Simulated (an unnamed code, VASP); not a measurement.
# C: VASP beside the unnamed code

The input INCAR:

```
ALGO     = Normal         # electronic algorithm
EDIFF    = 1E-7           # SCF threshold, eV
EDIFFG   = -0.001         # ionic threshold
ENCUT    = 600            # plane-wave cutoff, eV
GGA      = PE             # functional
IBRION   = 2              # ionic algorithm
ISIF     = 3              # what is computed and relaxed
ISMEAR   = -1             # smearing method
LASPH    = True           # aspherical terms in the spheres
LCHARG   = False          # write CHGCAR
LREAL    = False          # projectors in reciprocal space
LWAVE    = False          # write WAVECAR
NELM     = 100            # most SCF steps
NSW      = 80             # ionic steps
PREC     = Accurate       # precision mode
SIGMA    = 0.15           # smearing width, eV
```

Contents of KPOINTS:

```
k-points
0
Gamma
  18 18 6
```

File POSCAR:

```
C
1.0
    1.2332883510     -2.1360411201      0.0000000000
    1.2332883510      2.1360411201      0.0000000000
    0.0000000000      0.0000000000      8.5275579303
C
4
Direct
    0.0833317940      0.9166682060      0.7500000000
    0.5833317940      0.4166682060      0.2500000000
    0.9166682060      0.0833317940      0.2500000000
    0.4166682060      0.5833317940      0.7500000000
```

Input for the unnamed code:

```yaml
crystal:
  lattice:
    - [1.233288351, -2.1360411201, 0.0]
    - [1.233288351, 2.1360411201, 0.0]
    - [0.0, 0.0, 8.5275579303]
  atoms:
    - { symbol: C, position: [0.083331794, 0.916668206, 0.75] }
    - { symbol: C, position: [0.583331794, 0.416668206, 0.25] }
    - { symbol: C, position: [0.916668206, 0.083331794, 0.25] }
    - { symbol: C, position: [0.416668206, 0.583331794, 0.75] }
basis:
  ecutwfc: 420
kpoints:
  mp_grid: { grid: [18, 18, 6] }
hamiltonian:
  xc: pbe
scf:
  occupations: { method: fermi_dirac, width: 0.15 }
output:
  forces: true
  stress: true
  eigenvalues: true
relax:
  adjacent_minimum: "off"
  f_tol: 0.001
  max_steps: 60
  cell: { stress_tol: 0.01 }
```

Alike in both runs: task relaxation of cell and atoms; functional PBE; k mesh 18 × 18 × 6; occupations fermi-dirac, width 0.15 eV; no spin polarisation.

|  | VASP | unnamed code |
| --- | --- | --- |
| version | VASP 6.6.1 | unnamed code |
| potentials or method | VASP PAW PBE potentials, release 64 (C) | scalar-relativistic, plane waves, PAW |
| plane-wave cutoff (eV) | 600 | 420 |
| valence electrons in the cell | 16 | 16 |

VASP gave:

```
gap on the k mesh at the Fermi level, each at its own relaxed structure (eV)  : none
relaxed volume (Å³/atom)                                                      : 10.52
relaxed length of the cell vector where the two differ most in proportion (Å) : 7.987
```

**Question.** Estimate the unnamed code's values.

**Answer.** gap on the k mesh at the Fermi level, each at its own relaxed structure (eV): none; relaxed volume (Å³/atom): 11.51; relaxed length of the cell vector where the two differ most in proportion (Å): 8.739.

A gap of «none» marks a metal or a gap that the smearing closes. One of these differences is far larger than is usual between the two programs; its cause wasn't traced.

Run times:

|  | VASP | unnamed code |
| --- | --- | --- |
| wall time | not given | 37 s |
| run on | 1 core | 2 threads |
| processor | Intel Xeon 8259CL | AMD EPYC 9R45 (Zen 5) |
| launch command | `mpirun -np 1 vasp_std > vasp.out` | `dft run input.yaml --threads 2 --pin off --max-ram 7168MiB --backend cpu --events-out ev --progress --plain --runs-dir out` |

Each run was timed once on a host shared with other jobs, which can slow it. The unnamed code's time covers its whole relaxation, of 18 steps. The unnamed code was a development build.
